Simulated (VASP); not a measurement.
A run of VASP 6.6.1 is set up as follows.

File POSCAR:

```
SrRh
1.0
    1.5864282654      0.9159247861      5.0530678085
   -1.5864282654      0.9159247861      5.0530678085
    0.0000000000     -1.8318495722      5.0530678085
Sr Rh
1 1
Direct
    0.0000000000      0.0000000000      0.0000000000
    0.5000000000      0.5000000000      0.5000000000
```

The input INCAR.step1:

```
SYSTEM = SrRh
PREC     = Accurate       ! precision mode
ENCUT    = 550            ! plane-wave cutoff, eV
ISMEAR   = 0              ! smearing method
SIGMA    = 0.1            ! smearing width, eV
LREAL    = .FALSE.        ! projectors in reciprocal space
LASPH    = .TRUE.         ! aspherical terms in the spheres
NELM     = 120            ! most SCF steps
NBANDS   = 20             ! bands
GGA      = PE             ! functional
ALGO     = Normal         ! electronic algorithm
EDIFF    = 1E-5           ! SCF threshold, eV
LWAVE    = .TRUE.         ! write WAVECAR
LCHARG   = .FALSE.        ! write CHGCAR
GGA_COMPAT= .FALSE.
```

Contents of INCAR.step2:

```
SYSTEM = SrRh
PREC     = Accurate       ! precision mode
ENCUT    = 550            ! plane-wave cutoff, eV
EDIFF    = 1E-6           ! SCF threshold, eV
ISMEAR   = 0              ! smearing method
SIGMA    = 0.1            ! smearing width, eV
LREAL    = .FALSE.        ! projectors in reciprocal space
LASPH    = .TRUE.         ! aspherical terms in the spheres
NELM     = 120            ! most SCF steps
ALGO     = Normal         ! electronic algorithm
ISIF     = 2              ! what is computed and relaxed
LWAVE    = .FALSE.        ! write WAVECAR
LCHARG   = .FALSE.        ! write CHGCAR
METAGGA  = R2SCAN         ! meta-GGA
LMIXTAU  = .TRUE.       
NBANDS   = 20             ! bands
ISTART   = 1            
GGA_COMPAT= .FALSE.
```

Contents of KPOINTS:

```
Automatic mesh
0
G
  6 6 6
  0 0 0
```

Potentials or basis: VASP PAW PBE potentials, release 64 (Sr_sv, Rh_pv).

The run is started by

```sh
$ cat potpaw_PBE.64/Sr_sv/POTCAR potpaw_PBE.64/Rh_pv/POTCAR > POTCAR
$ cp INCAR.step1 INCAR
$ mpirun -np 1 vasp_std > vasp.out
$ cp INCAR.step2 INCAR
$ mpirun -np 1 vasp_std > vasp.out
```

**Question.** Estimate the band gap on the k mesh.

**Answer.** Zero (an odd number of electrons rules out a gap without spin polarisation).

**Question.** What does it give for the pressure?

**Answer.** -0.1 GPa.

Stress tensor (GPa, compression positive):
```
  7.34   0.00   0.00
  0.00   7.34   0.00
  0.00   0.00 -15.05
```

Caveat: the k points lie up to 0.39 Å⁻¹ apart, too coarse for converged energies and pressures of a metal; the PAW data sets were made with another functional, which shifts forces and pressure a little.

Timing: the r2SCAN single point behind this (2 atoms in its input) took 8.9 min (wall time) on one MPI rank of Intel Xeon (Emerald Rapids). The host was shared with other jobs, which can slow a run.
